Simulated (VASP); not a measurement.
AlB17N17 (a cell with a defect), 35 atoms in the cell. The cell holds a defect, 35 atoms: a = 7.465 Å, b = 7.465 Å, c = 6.495 Å, α = 90.00°, β = 90.00°, γ = 120.00°. 

```yaml
Program: VASP 6.6.1
Task: single point
Functional: PBE
Potentials_or_basis: VASP PAW PBE potentials, release 64 (B, N, Al)
Cutoff: 520 eV
k_mesh: 1 × 1 × 1
Occupations: fermi-dirac, width 0.01 eV
Spin: collinear spin
Fixed_moment: 1 μB
Dipole_correction: no
Further_INCAR_settings: LREAL = Auto; ALGO = Normal; EDIFF = 1e-06; NBANDS = 96
```

Potentials or basis: VASP PAW PBE potentials, release 64 (B, N, Al).

Run with:

```sh
$ cat potpaw_PBE.64/B/POTCAR potpaw_PBE.64/N/POTCAR potpaw_PBE.64/Al/POTCAR > POTCAR
$ mpirun -np 1 vasp_gam > vasp.out
```

Hardware: 1 thread of Intel Xeon 8481C, with other jobs on the host.

**Question.** How long does it take, and how much memory?

**Answer.** Run time: 3.2 min on 1 thread of Intel Xeon 8481C, on a shared host, peak memory 0.48 GiB. Counts: scf iterations 17, k points 1.
